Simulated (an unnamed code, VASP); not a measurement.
**GeSO in VASP and in the unnamed code**

```
Ge O S
1.0
     3.08846    0.00000    0.00000
    -1.54423    2.67468    0.00000
     0.00000    0.00000   29.01432
Ge O S
1 1 1
Direct
  0.33333 0.66667 0.31615
  0.66667 0.33333 0.35242
  0.66667 0.33333 0.26200
```

Alike in both runs: task single point; functional PBE; k mesh 12 × 12 × 1; occupations fermi-dirac, width 0.02 eV; no spin polarisation.

|  | VASP | unnamed code |
| --- | --- | --- |
| version | VASP 6.6.1 | unnamed code |
| potentials or method | VASP PAW PBE potentials, release 64 (Ge_d, O, S) | plane waves, PAW |
| plane-wave cutoff (eV) | 520 | 420 |
| valence electrons in the cell | 26 | 26 |

VASP gave:

```
rms of the force components (eV/Å) : 0.256
```

Q: What did the unnamed code give for the same quantities?

A: rms of the force components (eV/Å): 0.257.

Atom by atom the forces differ by 0.017 eV/Å (rms over components). The functional is the same, so the differences come from potentials, cutoffs and numerics.

Cost of the runs:

- unnamed code: 4.2 s of wall time on 4 threads of an Intel Xeon Platinum 8488C (Sapphire Rapids), started by `dft run input.yaml --threads 4 --pin off --max-ram 5529MiB --backend cpu --events-out ev --progress --plain --runs-dir out`.

Each time is that of a single run on a host shared with other jobs, which can slow it. A run may also have computed things that aren't shown. The unnamed code was a development build. These times show the scale of the cost.
